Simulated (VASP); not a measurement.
A run of VASP 6.6.1:

The input INCAR:

```
SYSTEM = Al2O3
PREC = Accurate
ENCUT = 1340
EDIFF = 1E-7
ISMEAR = 0
SIGMA = 0.01
LREAL = .FALSE.
LASPH = .TRUE.
NELM = 120
ALGO = Normal
ISIF = 3
LWAVE = .FALSE.
LCHARG = .FALSE.
GGA = PS
IBRION = 2
NSW = 80
EDIFFG = -0.02
GGA_COMPAT = .FALSE.
NELMIN = 4
```

The input KPOINTS:

```
regular mesh
0
G
  8 8 2
  0 0 0
```

The input POSCAR:

```
Al2O3
1.0
    2.8843250000      0.0000000000      0.0000000000
   -1.4421625000      2.4978987228      0.0000000000
    0.0000000000      0.0000000000      9.3367540000
Al O
2 3
Direct
    0.0000000000      0.0000000000      0.1499920000
    0.0000000000      0.0000000000      0.8500080000
    0.3333330000      0.6666670000      0.2223170000
    0.6666670000      0.3333330000      0.0000000000
    0.3333330000      0.6666670000      0.7776830000
```

Potentials or basis: VASP PAW PBE potentials, release 64 (Al, O_h).

Command:

```bash
$ cat potpaw_PBE.64/Al/POTCAR potpaw_PBE.64/O_h/POTCAR > POTCAR
$ mpirun -np 1 vasp_std > vasp.out
```

Hardware: 1 thread of Intel(R) Xeon(R) Platinum 8488C (Sapphire Rapids) (shared host).

Question: Estimate the wall time of this run.

Answer: Run time: 5.2 min on 1 thread of Intel(R) Xeon(R) Platinum 8488C (Sapphire Rapids), with other jobs on the host, peak memory 0.44 GiB. Counts: scf iterations 58, k points 20, ion steps 5.
